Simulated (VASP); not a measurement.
# BaO (Fm-3m) in VASP: elastic constants with PBEsol

Aim: the elastic constants of BaO with PBEsol.

Program: VASP 6.6.1. These are calculated values, not measurements. Logs are shortened: lines on timing, memory, paths and dates and some standing lists are left out, and cuts for length are marked.

**1. The cell of the first run**

It takes space group Fm-3m (No. 225, cubic). Conventional cell: a = 5.467 Å, b = 5.467 Å, c = 5.467 Å, α = 90.00°, β = 90.00°, γ = 90.00°. Ba (site symmetry m-3m) has 6 O at 2.73 Å within 3.6 Å. Within 3.6 Å of O (site symmetry m-3m) lie 6 Ba at 2.73 Å.

**2. Elastic constants, PBEsol**

Input file INCAR:

```
ALGO = Normal ; EDIFF = 1E-8
ENCUT = 600 ; GGA = PS
GGA_COMPAT = F ; IBRION = 6
ISIF = 3 ; ISMEAR = 0
LASPH = T ; LCHARG = T
LREAL = F ; LWAVE = F
NELM = 120 ; NFREE = 2
NSW = 1 ; POTIM = 0.015
PREC = Accurate ; SIGMA = 0.01
```

Input file KPOINTS:

```
k-points
0
Gamma
  8 8 8
```

Input file POSCAR:

```
BaO
1.0
    0.0000000000      2.7335048741      2.7335048741
    2.7335048741      0.0000000000      2.7335048741
    2.7335048741      2.7335048741      0.0000000000
Ba O
1 1
Direct
    0.0000000000      0.0000000000      0.0000000000
    0.5000000000      0.5000000000      0.5000000000
```

Potentials or basis: VASP PAW PBE potentials, release 64 (Ba_sv, O).

Launch:

```console
$ cat potpaw_PBE.64/Ba_sv/POTCAR potpaw_PBE.64/O/POTCAR > POTCAR
$ mpirun -np 1 vasp_std > vasp.out
```

OUTCAR:

```text
EDIFF = 1E-8
   ENCUT = 600
   GGA = PS
   IBRION = 6
   ISIF = 3
   ISMEAR = 0
   LASPH = T
   LREAL = F
   NELM = 120
   NFREE = 2
   NSW = 1
   POTIM = 0.015
   PREC = Accurate

 ion  position               nearest neighbor table
   1  0.000  0.000  0.000-   2 2.73   2 2.73   2 2.73   2 2.73   2 2.73   2 2.73
   2  0.500  0.500  0.500-   1 2.73   1 2.73   1 2.73   1 2.73   1 2.73   1 2.73

  LATTYP: Found a face centered cubic cell.
 ALAT       =     5.4670097482

  Lattice vectors:

 A1 = (   0.0000000000,   2.7335048741,   2.7335048741)
 A2 = (   2.7335048741,   0.0000000000,   2.7335048741)
 A3 = (   2.7335048741,   2.7335048741,   0.0000000000)

Analysis of symmetry for initial positions (statically):
=====================================================================
 Subroutine PRICEL returns:
 Original cell was already a primitive cell.

 Routine SETGRP: Setting up the symmetry group for a
 face centered cubic supercell.

 Subroutine GETGRP returns: Found 48 space group operations
 (whereof 48 operations were pure point group operations)
 out of a pool of 48 trial point group operations.

The static configuration has the point symmetry O_h .

Analysis of symmetry for dynamics (positions and initial velocities):
=====================================================================
 Subroutine PRICEL returns:
 Original cell was already a primitive cell.

 Routine SETGRP: Setting up the symmetry group for a
 face centered cubic supercell.

 Subroutine GETGRP returns: Found 48 space group operations
 (whereof 48 operations were pure point group operations)
 out of a pool of 48 trial point group operations.

The dynamic configuration has the point symmetry O_h .

 Subroutine INISYM returns: Found 48 space group operations
 (whereof 48 operations are pure point group operations),
 and found     1 'primitive' translations

----------------------------------------------------------------------------------------

                                     Primitive cell
[... 695 lines left out ...]
  ext. energy  EPLUGINS =         0.00000000
  ---------------------------------------------------
  free energy    TOTEN  =       -12.38660264 eV

  energy without entropy =      -12.38660264  energy(sigma->0) =      -12.38660264

 E-fermi :   2.0335     XC(G=0): -10.0381

 val. band max:        1.9936000059   @ k =   0.0000   0.5000   0.5000
 cond. band min:       3.7121045363   @ k =   0.0000   0.5000   0.5000
 fundamental gap:      1.7185045304
 Fermi energy:         2.0334800838

 k-point     1 :       0.0000    0.0000    0.0000
  band No.  band energies     occupation
      1     -23.8693      2.00000
      2     -13.0604      2.00000
      3      -8.2754      2.00000
      4      -8.2754      2.00000
      5      -8.2753      2.00000
      6       1.5291      2.00000
      7       1.5291      2.00000
      8       1.5294      2.00000
      9       5.5183      0.00000
     10       6.5892      0.00000
     11       6.5901      0.00000
     12       6.5901      0.00000
[... 374 lines left out ...]
  FREE ENERGIE OF THE ION-ELECTRON SYSTEM (eV)
  ---------------------------------------------------
  free  energy   TOTEN  =       -12.3866026363 eV

  energy  without entropy=      -12.3866026363  energy(sigma->0) =      -12.38660264

 INTERNAL STRAIN TENSORS FROM STRAINED CELLS
 ============================================

 INTERNAL STRAIN TENSOR FOR ION    1 for displacements in x,y,z  (eV/Angst):
          X           Y           Z          XY          YZ          ZX
  --------------------------------------------------------------------------------
  x     0.00000     0.00000    -0.00000    -0.00000     0.00000    -0.00000
  y    -0.00000     0.00000     0.00000     0.00000    -0.00000    -0.00000
  z     0.00000    -0.00000     0.00000    -0.00000    -0.00000    -0.00000

 INTERNAL STRAIN TENSORS FROM DISPLACED ATOMS
 ============================================

 INTERNAL STRAIN TENSOR FOR ION    1 for displacements in x,y,z  (eV/Angst):
          X           Y           Z          XY          YZ          ZX
  --------------------------------------------------------------------------------
  x     0.00000     0.00000     0.00000     0.00000     0.00000     0.00000
  y     0.00000     0.00000     0.00000     0.00000     0.00000     0.00000
  z     0.00000     0.00000     0.00000     0.00000     0.00000     0.00000

 INTERNAL STRAIN TENSOR FOR ION    2 for displacements in x,y,z  (eV/Angst):
          X           Y           Z          XY          YZ          ZX
  --------------------------------------------------------------------------------
  x     0.00000     0.00000     0.00000     0.00000     0.00000     0.00000
  y     0.00000     0.00000     0.00000     0.00000     0.00000     0.00000
  z     0.00000     0.00000     0.00000     0.00000     0.00000     0.00000

 Eigenvectors and eigenvalues of the dynamical matrix
 ----------------------------------------------------

   1 f  =    3.646919 THz    22.914270 2PiTHz  121.648134 cm-1    15.082440 meV
             X         Y         Z           dx          dy          dz
      0.000000  0.000000  0.000000    -0.323314    0.002261    0.020750
      2.733505  2.733505  2.733505     0.944096   -0.006603   -0.060592
[... 21 lines left out ...]
   6 f/i=    0.003668 THz     0.023048 2PiTHz    0.122358 cm-1     0.015170 meV
             X         Y         Z           dx          dy          dz
      0.000000  0.000000  0.000000     0.050031    0.881053    0.340990
      2.733505  2.733505  2.733505     0.017134    0.301725    0.116775

--------------------------------------------------------------------------------------------------------

 ELASTIC MODULI CONTR FROM IONIC RELAXATION (kBar)
 Direction    XX          YY          ZZ          XY          YZ          ZX
 --------------------------------------------------------------------------------
 XX           0.0000      0.0000      0.0000      0.0000      0.0000      0.0000
 YY           0.0000      0.0000      0.0000      0.0000      0.0000      0.0000
 ZZ           0.0000      0.0000      0.0000      0.0000      0.0000      0.0000
 XY           0.0000      0.0000      0.0000      0.0000      0.0000      0.0000
 YZ           0.0000      0.0000      0.0000      0.0000      0.0000      0.0000
 ZX           0.0000      0.0000      0.0000      0.0000      0.0000      0.0000
 --------------------------------------------------------------------------------

 TOTAL ELASTIC MODULI (kBar)
 Direction    XX          YY          ZZ          XY          YZ          ZX
 --------------------------------------------------------------------------------
 XX        1676.2880    472.0373    472.0373      0.0000     -0.0000      0.0000
 YY         472.0373   1676.2880    472.0373      0.0000      0.0000      0.0000
 ZZ         472.0373    472.0373   1676.2880     -0.0000      0.0000      0.0000
 XY           0.0000      0.0000     -0.0000    341.9490      0.0000      0.0000
 YZ          -0.0000      0.0000      0.0000      0.0000    341.9490      0.0000
 ZX           0.0000      0.0000      0.0000      0.0000      0.0000    341.9490
 --------------------------------------------------------------------------------
```

Wall time 22 min (1 thread of AMD EPYC 7R13, shared host); peak memory 0.29 GiB.

What came out:

| Item | Value |
| --- | --- |
| Elastic constants C11, C12, C44 | 171, 50, 34 GPa |
| Voigt bulk modulus | 90 GPa |
| Highest phonon frequency at Γ, LO-TO splitting left out | 122 cm⁻¹ |

Phonon frequencies in cm⁻¹ (negative: imaginary):
```csv
q point,frequencies
"(0.000, 0.000, 0.000)",0 0 0 122 122 122
```

Elastic tensor in Voigt notation (GPa, in the Cartesian axes of the cell as first typed):
```
171  50  50   0   0   0
 50 171  50   0   0   0
 50  50 171   0   0   0
  0   0   0  34   0   0
  0   0   0   0  34   0
  0   0   0   0   0  34
```

Clamped-ion elastic tensor (GPa):
```
171  50  50   0   0   0
 50 171  50   0   0   0
 50  50 171   0   0   0
  0   0   0  34   0   0
  0   0   0   0  34   0
  0   0   0   0   0  34
```

On the elastic constants: the cell is under a pressure of 3.0 GPa, the mean of the first three numbers on the first "in kB" line of OUTCAR. By the convention of its IBRION = 6 tables, VASP leaves the pressure out of the nine constants of the upper-left block (C11, C12, …, C33). The slopes of stress against strain, which give the moduli and decide stability, include it. So 3.0 GPa was added to those nine, and the others, such as C44, are unchanged. That makes C11 171 GPa in place of 168, and the Voigt bulk modulus 90 GPa in place of 87. The table in the OUTCAR excerpt is as VASP printed it.

Caveat: the cell is under stress, which shifts elastic constants; the PAW data sets were made with another functional, which shifts forces and pressure a little; spin-orbit coupling is left out, which moves the levels of the heavy elements.
